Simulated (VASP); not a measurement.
A run of VASP 6.6.1 is set up as follows.

File POSCAR:

```
Ta2S
1.0
    2.8048100000      0.0000000000      0.0000000000
    0.0000000000      2.8048100000      0.0000000000
    0.0000000000      0.0000000000      7.5337200000
Ta S
2 1
Direct
    0.5000000000      0.5000000000      0.1859300000
    0.5000000000      0.5000000000      0.8140700000
    0.5000000000      0.5000000000      0.5000000000
```

Contents of INCAR.step1:

```
  PREC = Accurate
  ENCUT = 520
  EDIFF = 1E-5
  ISMEAR = -1
  SIGMA = 0.05
  LREAL = F
  LASPH = T
  NELM = 60
  ALGO = Normal
  ISIF = 2
  LWAVE = T
  LCHARG = F
  NBANDS = 21
  GGA = PE
```

File INCAR.step2:

```
  PREC = Accurate
  ENCUT = 520
  EDIFF = 1E-6
  ISMEAR = -1
  SIGMA = 0.05
  LREAL = F
  LASPH = T
  NELM = 60
  ALGO = Normal
  ISIF = 2
  LWAVE = F
  LCHARG = F
  GGA = PE
  LHFCALC = T
  AEXX = 0.4
  HFSCREEN = 0.2
  PRECFOCK = Normal
  NBANDS = 21
  ISTART = 1
```

Contents of KPOINTS:

```
Automatic mesh
0
Gamma
  5 5 2
```

Potentials or basis: VASP PAW PBE potentials, release 64 (Ta_pv, S).

Command:

```sh
$ cat potpaw_PBE.64/Ta_pv/POTCAR potpaw_PBE.64/S/POTCAR > POTCAR
$ cp INCAR.step1 INCAR
$ mpirun -np 1 vasp_std > vasp.out
$ cp INCAR.step2 INCAR
$ mpirun -np 1 vasp_std > vasp.out
```

(1) Estimate the band gap on the k mesh.

(2) Predict the largest force.

## Answers

(1) zero (bands 14 and 15 overlap by 1.53 eV).

(2) 0.019 eV/Å.

Caveat: the k points lie up to 0.45 Å⁻¹ apart, too coarse for converged energies and pressures of a metal; the PAW data sets were made with another functional, which shifts forces and pressure a little; spin-orbit coupling is left out, which moves the levels of the heavy elements.

Timing: the VASP run behind this (3 atoms in its input) needed 29 min on one MPI rank of Intel Xeon Platinum 8259CL (Skylake/Cascade Lake). The host was shared with other jobs, which can slow a run.
